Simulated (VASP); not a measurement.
# ZrB3As4 (Pm) in VASP: single point with PBE

Aim: the single point of ZrB3As4 with PBE.

Everything below comes from runs of VASP 6.6.1. Logs are shortened: lines on timing, memory, paths and dates and some standing lists are left out, and cuts for length are marked.

### Step 1. The cell of the first run

Symmetry: Pm, No. 6, monoclinic system. The conventional cell has a = 4.326 Å, b = 3.341 Å, c = 8.939 Å, α = 90.00°, β = 101.47°, γ = 90.00°. Within 3.4 Å of Zr (site symmetry m) lie 2 B at 2.58 Å and 7 As at 2.81 to 2.97 Å and 2 Zr at 3.34 Å. B (site symmetry m) has 4 As at 2.04 to 2.14 Å within 2.7 Å. B (site symmetry m) has 3 As at 2.11 to 2.12 Å and 2 Zr at 2.58 Å within 2.8 Å. B (site symmetry m) has 4 As at 2.02 to 2.21 Å within 2.7 Å. As (site symmetry m) has 3 B at 2.10 to 2.14 Å within 2.8 Å. As (site symmetry m) has 3 B at 2.04 to 2.11 Å within 2.7 Å. Within 2.7 Å of As (site symmetry m) lie 4 B at 2.06 to 2.21 Å. Within 2.7 Å of As (site symmetry m) lie 1 B at 2.02 Å.

The cell was generated, and may not be a known phase.

### Step 2. Single point, PBE

Input file INCAR:

```
PREC     = Accurate       # precision mode
ENCUT    = 500            # plane-wave cutoff, eV
EDIFF    = 1E-6           # SCF threshold, eV
ISMEAR   = 0              # smearing method
SIGMA    = 0.1            # smearing width, eV
LREAL    = F              # projectors in reciprocal space
LASPH    = T              # aspherical terms in the spheres
NELM     = 120            # most SCF steps
ALGO     = Normal         # electronic algorithm
ISIF     = 2              # what is computed and relaxed
LWAVE    = F              # write WAVECAR
LCHARG   = F              # write CHGCAR
GGA      = PE             # functional
NBANDS   = 30             # bands
GGA_COMPAT= F
```

Input file KPOINTS:

```
Automatic mesh
0
Gamma
  10 12 4
```

Input file POSCAR:

```
ZrB3As4
1.0
    4.3264106677      0.0000000000      0.0168703808
    0.0000000000      3.3413224045      0.0000000000
   -1.8122452520      0.0000000000      8.7530693858
Zr B As
1 3 4
Direct
    0.5538134442      0.0000000000      0.5581242950
    0.6834399765      0.0000000000      0.1390159392
    0.2742275754      0.5000000000      0.3548270699
    0.3588410705      0.5000000000      0.8882108181
    0.6558183459      0.0000000000      0.8968174775
    0.9746918097      0.0000000000      0.3487322996
    0.4061133806      0.5000000000      0.1390342375
    0.0930553772      0.5000000000      0.6752378332
```

Potentials or basis: VASP PAW PBE potentials, release 64 (Zr_sv, B, As).

Started as:

```sh
$ cat potpaw_PBE.64/Zr_sv/POTCAR potpaw_PBE.64/B/POTCAR potpaw_PBE.64/As/POTCAR > POTCAR
$ mpirun -np 1 vasp_std > vasp.out
```

OUTCAR:

```text
PREC = Accurate
   ENCUT = 500
   EDIFF = 1E-6
   ISMEAR = 0
   LREAL = F
   LASPH = T
   NELM = 120
   ISIF = 2
   GGA = PE

 ion  position               nearest neighbor table
   1  0.554  0.000  0.558-   3 2.58   3 2.58   6 2.81   6 2.86   8 2.89   8 2.89   8 2.95   8 2.95
                             5 2.97
   2  0.683  0.000  0.139-   6 2.04   7 2.06   7 2.06   5 2.14
   3  0.274  0.500  0.355-   6 2.11   6 2.11   7 2.12   1 2.58   1 2.58
   4  0.359  0.500  0.888-   8 2.02   5 2.10   5 2.10   7 2.21
   5  0.656  0.000  0.897-   4 2.10   4 2.10   2 2.14   1 2.97
   6  0.975  0.000  0.349-   2 2.04   3 2.11   3 2.11   1 2.81   1 2.86
   7  0.406  0.500  0.139-   2 2.06   2 2.06   3 2.12   4 2.21
   8  0.093  0.500  0.675-   4 2.02   1 2.89   1 2.89   1 2.95   1 2.95

  LATTYP: Found a simple monoclinic cell.
 ALAT       =     4.3264435597
 B/A-ratio  =     0.7723023214
 C/A-ratio  =     2.0660631313
 COS(beta)  =    -0.1989214277

  Lattice vectors:

 A1 = (   4.3264106677,   0.0000000000,   0.0168703808)
 A2 = (   0.0000000000,   3.3413224045,   0.0000000000)
 A3 = (  -1.8122452520,   0.0000000000,   8.7530693858)

Analysis of symmetry for initial positions (statically):
=====================================================================
 Subroutine PRICEL returns:
 Original cell was already a primitive cell.

 Routine SETGRP: Setting up the symmetry group for a
 simple monoclinic supercell.

 Subroutine GETGRP returns: Found  2 space group operations
 (whereof  2 operations were pure point group operations)
 out of a pool of  4 trial point group operations.

The static configuration has the point symmetry C_1h.

Analysis of symmetry for dynamics (positions and initial velocities):
=====================================================================
 Subroutine PRICEL returns:
 Original cell was already a primitive cell.

 Routine SETGRP: Setting up the symmetry group for a
 simple monoclinic supercell.

 Subroutine GETGRP returns: Found  2 space group operations
 (whereof  2 operations were pure point group operations)
 out of a pool of  4 trial point group operations.

The dynamic configuration has the point symmetry C_1h.

 Subroutine INISYM returns: Found  2 space group operations
 (whereof  2 operations are pure point group operations),
 and found     1 'primitive' translations

----------------------------------------------------------------------------------------

                                     Primitive cell

  volume of cell :     126.6359

  direct lattice vectors                    reciprocal lattice vectors
     4.326410668  0.000000000  0.016870381     0.230952028  0.000000000  0.047816566
     0.000000000  3.341322405  0.000000000     0.000000000  0.299282703  0.000000000
    -1.812245252  0.000000000  8.753069386    -0.000445129  0.000000000  0.114153478

  length of vectors
     4.326443560  3.341322405  8.938705529     0.235850086  0.299282703  0.114154346

  position of ions in fractional coordinates (direct lattice)
     0.553813444  0.000000000  0.558124295
     0.683439976  0.000000000  0.139015939
     0.274227575  0.500000000  0.354827070
     0.358841070  0.500000000  0.888210818
     0.655818346  0.000000000  0.896817478
     0.974691810  0.000000000  0.348732300
     0.406113381  0.500000000  0.139034237
     0.093055377  0.500000000  0.675237833

  ion indices of the primitive-cell ions
   primitive index   ion index
                 1           1
                 2           2
                 3           3
                 4           4
                 5           5
                 6           6
                 7           7
                 8           8

----------------------------------------------------------------------------------------

 KPOINTS: Automatic mesh

Automatic generation of k-mesh.
 Grid dimensions read from file:
 generate k-points for:   10   12    4

 Generating k-lattice:

  Cartesian coordinates                     Fractional coordinates (reciprocal lattice)
     0.023095203  0.000000000  0.004781657     0.100000000  0.000000000  0.000000000
     0.000000000  0.024940225  0.000000000     0.000000000  0.083333333  0.000000000
    -0.000111282  0.000000000  0.028538370     0.000000000  0.000000000  0.250000000

  Length of vectors
     0.023585009  0.024940225  0.028538587

  Shift w.r.t. Gamma in fractional coordinates (k-lattice)
     0.000000000  0.000000000  0.000000000

 Subroutine IBZKPT returns following result:
 ===========================================

 Found    154 irreducible k-points:

 Following reciprocal coordinates:
            Coordinates               Weight
  0.000000  0.000000  0.000000      1.000000
  0.100000  0.000000  0.000000      2.000000
  0.200000  0.000000  0.000000      2.000000
  0.300000  0.000000  0.000000      2.000000
  0.400000  0.000000  0.000000      2.000000
  0.500000  0.000000  0.000000      1.000000
[... 16 lines left out ...]
  0.400000  0.250000  0.000000      4.000000
  0.500000  0.250000  0.000000      2.000000
 [... further k-points ...]
   k-points           NKPTS =    154   k-points in BZ     NKDIM =    154   number of bands    NBANDS=     30
   number of dos      NEDOS =    301   number of ions     NIONS =      8
   total plane-waves  NPLWV =  53760
   dimension x,y,z NGX =    32 NGY =   24 NGZ =   70
   dimension x,y,z NGXF=    64 NGYF=   48 NGZF=  140
   ions per type =               1   3   4
   NGX,Y,Z   is equivalent  to a cutoff of  12.30, 11.94, 13.02 a.u.
   NGXF,Y,Z  is equivalent  to a cutoff of  24.59, 23.88, 26.04 a.u.
 SYSTEM =  unknown system
   PREC   = accura    normal or accurate (medium, high low for compatibility)
   ISTART =      0    job   : 0-new  1-cont  2-samecut
   ICHARG =      2    charge: 1-file 2-atom 10-const
   ISPIN  =      1    spin polarized calculation?
   LNONCOLLINEAR =      F non collinear calculations
   LSORBIT =      F    spin-orbit coupling
   LASPH  =      T    aspherical Exc in radial PAW
   ENCUT  =  500.0 eV  36.75 Ry    6.06 a.u.   7.89  6.09 16.30*2*pi/ulx,y,z
   NELM   =    120;   NELMIN=  2; NELMDL= -5     # of ELM steps
   EDIFF  = 0.1E-05   stopping-criterion for ELM
   LREAL  =      F    real-space projection
   EDIFFG = 0.1E-04   stopping-criterion for IOM
   NSW    =      0    number of steps for IOM
   IBRION =     -1    ionic relax: 0-MD 1-quasi-New 2-CG
   NFREE  =      0    steps in history (QN), initial steepest desc. (CG)
   ISIF   =      2    stress and relaxation
   ISYM   =      2    0-nonsym 1-usesym 2-fastsym
   POTIM  = 0.5000    time-step for ionic-motion
   TEBEG  =    0.0;   TEEND  =   0.0 temperature during run
   PSTRESS=    0.0 pullay stress
   NELECT =      41.0000    total number of electrons
   NUPDOWN=      -1.0000    fix difference up-down
   EMIN   =  10.00;   EMAX   =-10.00  energy-range for DOS
   EFERMI =   0.00;   METHOD = LEGACY
   ISMEAR =     0;   SIGMA  =   0.10  broadening in eV -4-tet -1-fermi 0-gaus
   EFERMI_NEDOS =   21; number of points for ismear=-14 and -15
   IALGO  =     38    algorithm
   IMIX   =      4    mixing-type and parameters
     AMIX     =   0.40;   BMIX     =  1.00
     AMIX_MAG =   1.60;   BMIX_MAG =  1.00
  volume/ion in A,a.u.               =      15.83       106.82
  Fermi-wavevector in a.u.,A,eV,Ry     =   1.124132  2.124301 17.193297  1.263672
  Thomas-Fermi vector in A             =   2.260802
   LORBIT       =      0    0 simple, 1 ext, 2 COOP (PROOUT), +10 PAW based schemes
   GGA     = PE    functional components
   LHFCALC =     F    Hartree Fock is set to
   AEXX    =    0.0000 exact exchange contribution
   IVDW    =     0    specifies the selected vdW correction
   LEPSILON=     F    determine dielectric tensor
   LRPA    =     F    only Hartree local field effects (RPA)
 non-spin polarized calculation
 Gauss-broadening in eV      SIGMA  =   0.10
  energy-cutoff  :      500.00
  volume of cell :      126.64
 maximum number of plane-waves:      3242
   NGX = 15   NGY = 13   NGZ = 33

 number of electron      40.9999995 magnetization

 Free energy of the ion-electron system (eV)
  ---------------------------------------------------
  ext. energy  EPLUGINS =         0.00000000
  ---------------------------------------------------
  free energy    TOTEN  =       -46.58090056 eV

  energy without entropy =      -46.57316135  energy(sigma->0) =      -46.57703095

 E-fermi :   5.9521     XC(G=0): -10.6254

 val. band max:        5.9404922018   @ k =  -0.1000   0.1667   0.2500
 cond. band min:       5.9537291628   @ k =   0.4000   0.2500   0.0000
 fundamental gap:      0.0132369610
 Fermi energy:         5.9521272279

 k-point     1 :       0.0000    0.0000    0.0000
  band No.  band energies     occupation
      1     -43.0855      2.00000
      2     -21.2158      2.00000
      3     -21.1424      2.00000
      4     -20.8483      2.00000
      5      -8.3970      2.00000
      6      -6.8273      2.00000
[... 22 lines left out ...]
     29      10.2587      0.00000
     30      11.1222      0.00000

 k-point     2 :       0.1000    0.0000    0.0000
  band No.  band energies     occupation
      1     -43.0854      2.00000
      2     -21.2183      2.00000
      3     -21.1436      2.00000
      4     -20.8481      2.00000
      5      -8.3445      2.00000
      6      -6.8084      2.00000
[... 22 lines left out ...]
     29      10.2035      0.00000
     30      11.0758      0.00000

 k-point     3 :       0.2000    0.0000    0.0000
  band No.  band energies     occupation
      1     -43.0851      2.00000
      2     -21.2256      2.00000
      3     -21.1459      2.00000
      4     -20.8473      2.00000
      5      -8.1947      2.00000
      6      -6.7543      2.00000
[... 22 lines left out ...]
     29      10.0672      0.00000
     30      10.8820      0.00000

 k-point     4 :       0.3000    0.0000    0.0000
  band No.  band energies     occupation
      1     -43.0848      2.00000
      2     -21.2358      2.00000
      3     -21.1476      2.00000
      4     -20.8465      2.00000
      5      -7.9740      2.00000
      6      -6.6873      2.00000
[... 22 lines left out ...]
     29      10.1040      0.00000
     30      10.7354      0.00000

 k-point     5 :       0.4000    0.0000    0.0000
  band No.  band energies     occupation
      1     -43.0845      2.00000
      2     -21.2446      2.00000
      3     -21.1482      2.00000
      4     -20.8457      2.00000
      5      -7.7445      2.00000
      6      -6.6613      2.00000
[... 22 lines left out ...]
     29      10.1616      0.00000
     30      10.8992      0.00000
[... 526 lines left out ...]
     29      11.0823      0.00000
     30      11.3638      0.00000

 k-point    22 :       0.3000    0.2500    0.0000
  band No.  band energies     occupation
      1     -43.0709      2.00000
      2     -21.2103      2.00000
      3     -21.1264      2.00000
      4     -21.0253      2.00000
      5      -7.2679      2.00000
      6      -6.0514      2.00000
[... 22 lines left out ...]
     29      10.9646      0.00000
     30      11.4420      0.00000

 k-point    23 :       0.4000    0.2500    0.0000
  band No.  band energies     occupation
      1     -43.0706      2.00000
      2     -21.2181      2.00000
      3     -21.1270      2.00000
      4     -21.0240      2.00000
      5      -7.0454      2.00000
      6      -6.0482      2.00000
[... 22 lines left out ...]
     29      10.9349      0.00000
     30      11.6455      0.00000

 k-point    24 :       0.5000    0.2500    0.0000
  band No.  band energies     occupation
      1     -43.0705      2.00000
      2     -21.2212      2.00000
      3     -21.1271      2.00000
      4     -21.0235      2.00000
      5      -6.9364      2.00000
      6      -6.0751      2.00000
[... 22 lines left out ...]
     29      11.4177      0.00000
     30      11.5525      0.00000

 [... further k-points ...]

------------------------ aborting loop because EDIFF is reached ----------------------------------------

  FORCE on cell =-STRESS in cart. coord.  units (eV):
  Direction    XX          YY          ZZ          XY          YZ          ZX
  --------------------------------------------------------------------------------------
  -------------------------------------------------------------------------------------
  Total        0.2913942      0.3205575      0.3765275      0.0000000      0.0000000      0.0410295
  in kB        3.6866719      4.0556419      4.7637647      0.0000000      0.0000000      0.5190981
  external PRESSURE =       4.1686928 kB  Pullay stress =       0.0000000 kB

 VOLUME and BASIS-vectors are now :
 -----------------------------------------------------------------------------
  energy-cutoff  :      500.00
  volume of cell :      126.64
      direct lattice vectors                 reciprocal lattice vectors
     4.326410668  0.000000000  0.016870381     0.230952028  0.000000000  0.047816566
     0.000000000  3.341322405  0.000000000     0.000000000  0.299282703  0.000000000
    -1.812245252  0.000000000  8.753069386    -0.000445129  0.000000000  0.114153478

 POSITION                                       TOTAL-FORCE (eV/Angst)
 -----------------------------------------------------------------------------------
      1.38457      0.00000      4.89464         0.005170      0.000000     -0.000518
      2.70491      0.00000      1.22835         0.033158      0.000000     -0.008562
      0.54339      1.67066      3.11045         0.032126      0.000000      0.026752
     -0.05716      1.67066      7.78062        -0.027883      0.000000      0.025711
      1.21209      0.00000      7.86097         0.049659      0.000000     -0.023430
      3.58493      0.00000      3.06892        -0.028568      0.000000      0.026904
      1.50505      1.67066      1.22383        -0.043842      0.000000     -0.007379
     -0.82110      1.67066      5.91197        -0.019820      0.000000     -0.039478
 -----------------------------------------------------------------------------------
    total drift:                               -0.000366      0.000000     -0.000097

  FREE ENERGIE OF THE ION-ELECTRON SYSTEM (eV)
  ---------------------------------------------------
  free  energy   TOTEN  =       -46.5809005586 eV

  energy  without entropy=      -46.5731613464  energy(sigma->0) =      -46.57703095
```

Wall time 11 min (1 thread of Oxide Virtual Turin-like, shared host); peak memory 0.55 GiB.

What came out:

```yaml
Free_energy: -46.5809 eV
Pressure: 0.4 GPa
Largest_force: 0.055 eV/Å
Band_gap_on_the_k_mesh: zero (an odd number of electrons rules out a gap without spin polarisation)
```

Forces in eV/Å, atoms in the order of the input:
```
Zr   0.005  0.000 -0.001
B    0.033  0.000 -0.009
B    0.032  0.000  0.027
B   -0.028  0.000  0.026
As   0.050  0.000 -0.023
As  -0.029  0.000  0.027
As  -0.044  0.000 -0.007
As  -0.020  0.000 -0.039
```

Stress tensor (GPa, compression positive):
```
0.37 0.00 0.05
0.00 0.41 0.00
0.05 0.00 0.48
```

Caveat: an odd number of electrons without spin polarisation forces a metal; a magnetic or distorted state may lie lower.
